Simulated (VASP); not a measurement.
Si2Ge:

```
CELL_PARAMETERS angstrom
3.55315 0.00000 0.00000
-1.77658 3.07712 0.00000
0.00000 0.00000 5.42219
ATOMIC_POSITIONS crystal
Si 0.66667 0.33333 0.81921
Si 0.00000 0.00000 0.10569
Ge 0.00000 0.00000 0.61286
```

The cell was generated, and may not be a known phase.

* Program: VASP 6.6.1
* Task: relaxation of cell and atoms
* Functional: PBE
* Potentials or basis: VASP PAW PBE potentials, release 64 (Si, Ge_d)
* Cutoff: 500 eV
* k mesh: 6 × 6 × 4
* Occupations: gaussian, width 0.2 eV
* Spin: no spin polarisation

At the start: pressure 5.6 GPa; volume 19.76 Å³/atom.

**Question.** Where does the relaxation end?

**Answer.** Over 10 steps the energy falls by 173.5 meV/atom and the volume is 20.26 Å³/atom (+2.5 %); space group P3m1 (No. 156, to 0.1 Å) before and after.

The path:
```
step  energy change (eV)  largest force (eV/Å)  pressure (GPa)  volume (Å³)
   1              0.0000                2.0796            5.58        59.28
   2             -0.2851                0.9473           -4.30        65.36
   3             -0.2855                0.9777           -3.99        65.06
   4             -0.4487                0.6703           -1.86        62.21
   5             -0.3331                0.2158            6.36        57.28
   6             -0.4814                0.4734           -0.12        60.73
   7             -0.4834                0.4284            0.60        60.20
   8             -0.5157                0.1309            0.73        59.84
   9             -0.5159                0.1431            0.78        59.80
  10             -0.5205                0.0741           -0.30        60.78
```

Final structure:
```
CELL_PARAMETERS angstrom
3.66330 0.00000 0.00000
-1.83165 3.17251 0.00000
0.00000 0.00000 5.22986
ATOMIC_POSITIONS crystal
Si 0.66667 0.33333 0.87060
Si 0.00000 0.00000 0.09496
Ge 0.00000 0.00000 0.57219
```

Caveat: the relaxation stopped at a loose force limit of 0.08 eV/Å, so its end isn't a converged minimum.

Timing: the PBE cell relaxation behind this (3 atoms in its input) took 1.9 min of wall time on one MPI rank of Intel Xeon (Emerald Rapids). The command was `mpirun -np 1 vasp_std > vasp.out`. The host was shared, so the time is rough.
